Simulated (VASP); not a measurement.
Write the native input for VASP 6.6.1 that does the following.

```yaml
Task: relaxation of cell and atoms
Functional: PBEsol
Potentials_or_basis: VASP PAW PBE potentials, release 64 (La)
Cutoff: 600 eV
k_mesh: 14 × 14 × 14
Occupations: fermi-dirac, width 0.08 eV
Spin: no spin polarisation
Target_pressure: 17 GPa
Dipole_correction: no
Further_INCAR_settings: ALGO = Normal; EDIFF = 1e-06; IBRION = 2; EDIFFG = -0.005; NSW = 60; ISIF = 3
```

The structure of La lies in POSCAR:

```
La
1.0
   -2.8105983525      2.8105983525      1.5458290939
    2.8105983525     -2.8105983525      1.5458290939
    2.8105983525      2.8105983525     -1.5458290939
La
2
Direct
   -0.3750000000     -0.1250000000     -0.2500000000
    0.3750000000      0.1250000000      0.2500000000
```

These files were run (other wordings do the same):

INCAR

```
ALGO = Normal
EDIFF = 1E-6
EDIFFG = -0.005
ENCUT = 600
GGA = PS
IBRION = 2
ISIF = 3
ISMEAR = -1
LASPH = T
LCHARG = F
LREAL = F
LWAVE = F
NELM = 80
NSW = 60
PREC = Accurate
PSTRESS = 170.0
SIGMA = 0.08
```

KPOINTS

```
k-points
0
Gamma
  14 14 14
```

Potentials or basis: VASP PAW PBE potentials, release 64 (La).

Launch:

```bash
$ cat potpaw_PBE.64/La/POTCAR > POTCAR
$ mpirun -np 1 vasp_std > vasp.out
```

Results of the run:

| Quantity | Value |
| --- | --- |
| Relaxed volume | 24.47 Å³/atom |
| Relaxed cell | a = 4.186 Å, b = 4.186 Å, c = 4.186 Å, α = 99.00°, β = 99.00°, γ = 133.41° |
| Space group after relaxing (to 0.1 Å) | I4_1/amd (No. 141) |
| Energy change on relaxing (the run minimises the enthalpy) | -64.2 meV/atom |
| Ionic steps | 9 |
| Pressure after relaxing | 17.0 GPa |
| Band gap on the k mesh | zero (bands 11 and 12 overlap by 2.04 eV) |

Caveat: the cell is relaxed towards a set pressure, so the run minimises the enthalpy, not the energy; the PAW data sets were made with another functional, which shifts forces and pressure a little; spin-orbit coupling is left out, which moves the levels of the heavy elements.

It took 12 min on 1 thread of Intel(R) Xeon(R) 6975P-C (Granite Rapids), on a shared host, peak memory 0.41 GiB.
